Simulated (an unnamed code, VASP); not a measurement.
**One calculation of InP, two programs**

Contents of POSCAR:

```
InP
1.0
   -0.0306926876      2.9526328236      2.9526328236
    2.9526328236     -0.0306926876      2.9526328236
    2.9526328236      2.9526328236     -0.0306926876
In P
1 1
Direct
   -0.0008353263     -0.0008353263     -0.0008353263
    0.2508353263      0.2508353263      0.2508353263
```

INCAR.step1

```
PREC     = Accurate       # precision mode
ENCUT    = 520            # plane-wave cutoff, eV
ISMEAR   = -1             # smearing method
SIGMA    = 0.02           # smearing width, eV
LREAL    = False          # projectors in reciprocal space
LASPH    = True           # aspherical terms in the spheres
NELM     = 150            # most SCF steps
MAGMOM   = 0 0 0 0 0 0    # initial moments
LSORBIT  = True           # spin-orbit coupling
GGA_COMPAT= False        
NBANDS   = 30             # bands
GGA      = PE             # functional
ALGO     = Normal         # electronic algorithm
EDIFF    = 1E-4           # SCF threshold, eV
LWAVE    = True           # write WAVECAR
LCHARG   = False          # write CHGCAR
```

INCAR.step2

```
PREC     = Accurate       # precision mode
ENCUT    = 520            # plane-wave cutoff, eV
EDIFF    = 1E-6           # SCF threshold, eV
ISMEAR   = -1             # smearing method
SIGMA    = 0.02           # smearing width, eV
LREAL    = False          # projectors in reciprocal space
LASPH    = True           # aspherical terms in the spheres
NELM     = 150            # most SCF steps
ALGO     = Normal         # electronic algorithm
ISIF     = 2              # what is computed and relaxed
LWAVE    = False          # write WAVECAR
LCHARG   = True           # write CHGCAR
MAGMOM   = 0 0 0 0 0 0    # initial moments
LORBIT   = 11             # projections on sites
LSORBIT  = True           # spin-orbit coupling
GGA_COMPAT= False        
LORBMOM  = True         
METAGGA  = R2SCAN         # meta-GGA
LMIXTAU  = True         
LVHAR    = True         
NBANDS   = 30             # bands
ISTART   = 1
```

The input KPOINTS:

```
Automatic mesh
0
Gamma
  8 8 8
```

Input for the unnamed code:

```yaml
crystal:
  lattice:
    - [-0.0306926876, 2.9526328236, 2.9526328236]
    - [2.9526328236, -0.0306926876, 2.9526328236]
    - [2.9526328236, 2.9526328236, -0.0306926876]
  atoms:
    - { symbol: In, position: [-0.0008353263, -0.0008353263, -0.0008353263] }
    - { symbol: P, position: [0.2508353263, 0.2508353263, 0.2508353263] }
kpoints:
  mp_grid: { grid: [8, 8, 8] }
  band_path:
    path:
      - [0.0, 0.0, 0.0]
      - [-0.5, -0.5, 0.0]
      - [-0.375, -0.375, 0.25]
      - [-0.375, 0.0, 0.375]
      - [0.0, 0.0, 0.5]
      - [-0.5, -0.25, 0.25]
    npoints: 1
hamiltonian:
  xc: r2scan
scf:
  occupations: { method: fermi_dirac, width: 0.02 }
  n_extra_bands: 8
magnetization:
  noncollinear: true
  spin_orbit: true
output:
  forces: true
  stress: true
  eigenvalues: true
```

Change from the starting cell: epitaxial_111 strain +1.0%.

Alike in both runs: task single point; functional r2SCAN; k mesh 8 × 8 × 8; occupations fermi-dirac, width 0.02 eV; non-collinear spin, spin-orbit coupling.

|  | VASP | unnamed code |
| --- | --- | --- |
| version | VASP 6.6.1 | unnamed code |
| potentials or method | VASP PAW PBE potentials, release 64 (In_d, P) | plane waves, PAW |
| plane-wave cutoff (eV) | 520 | 500 |
| valence electrons in the cell | 18 | 18 |

The unnamed code gave:

- pressure (GPa): -1.0
- traceless stress, the component that is largest in VASP (GPa): 0.47

Problem. Which values does VASP return?

Solution. Pressure (GPa): -1.2; traceless stress, the component that is largest in VASP (GPa): 0.47.

VASP's potentials were made for PBE, not for r2SCAN.

Time and hardware:

- unnamed code: 16 s of wall time on 1 NVIDIA H100 GPU, with 2 threads of an AMD EPYC 7R13 (Zen 3).

Each run was timed once on a host shared with other jobs, which can slow it. A run may also have computed things that aren't shown. The unnamed code was a development build.
